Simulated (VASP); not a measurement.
Write the native input for VASP 6.6.1 that does the following.

```yaml
Task: single point
Functional: HSE06
Potentials_or_basis: VASP PAW PBE potentials, release 64 (Al, N)
Cutoff: 520 eV
k_mesh: 6 × 6 × 6
Occupations: gaussian, width 0.01 eV
Spin: no spin polarisation
Dipole_correction: no
Grid_for_exact_exchange_PRECFOCK: Normal
Further_INCAR_settings: ALGO = Normal; EDIFF = 1e-06; NBANDS = 11
Share_of_exact_exchange: 0.25
Screening_parameter: 0.2079 1/Å
```

AlN:

```
Al N
1.0
     0.00000    2.17114    2.17114
     2.17114    0.00000    2.17114
     2.17114    2.17114    0.00000
Al N
1 1
Cartesian
  0.0000 0.0000 0.0000
  1.0856 1.0856 1.0856
```

The input as run:

POSCAR

```
AlN
1.0
    0.0000000000      2.1711439827      2.1711439827
    2.1711439827      0.0000000000      2.1711439827
    2.1711439827      2.1711439827      0.0000000000
Al N
1 1
Direct
    0.0000000000      0.0000000000      0.0000000000
    0.2500000000      0.2500000000      0.2500000000
```

INCAR.step1

```
PREC = Accurate ; ENCUT = 520
EDIFF = 1E-5 ; ISMEAR = 0
SIGMA = 0.01 ; LREAL = F
LASPH = T ; NELM = 120
ALGO = Normal ; ISIF = 2
LWAVE = T ; LCHARG = F
NBANDS = 11 ; GGA = PE
GGA_COMPAT = F
```

INCAR.step2

```
PREC = Accurate ; ENCUT = 520
EDIFF = 1E-6 ; ISMEAR = 0
SIGMA = 0.01 ; LREAL = F
LASPH = T ; NELM = 120
ALGO = Normal ; ISIF = 2
LWAVE = F ; LCHARG = F
GGA = PE ; LHFCALC = T
HFSCREEN = 0.2079 ; PRECFOCK = Normal
NBANDS = 11 ; ISTART = 1
GGA_COMPAT = F
```

KPOINTS

```
Automatic mesh
0
Gamma
  6 6 6
```

Potentials or basis: VASP PAW PBE potentials, release 64 (Al, N).

Command:

```console
$ cat potpaw_PBE.64/Al/POTCAR potpaw_PBE.64/N/POTCAR > POTCAR
$ cp INCAR.step1 INCAR
$ mpirun -np 1 vasp_std > vasp.out
$ cp INCAR.step2 INCAR
$ mpirun -np 1 vasp_std > vasp.out
```

Results of the run:

* Pressure: 3.3 GPa
* Band gap on the k mesh: 4.57 eV (least direct gap 5.73 eV)

Caveat: the cell stands under pressure; the PAW data sets were made with another functional, which shifts forces and pressure a little.

Run time: 4.9 min on 1 thread of Intel(R) Xeon(R) Processor (Emerald Rapids) (shared host), peak memory 0.24 GiB.
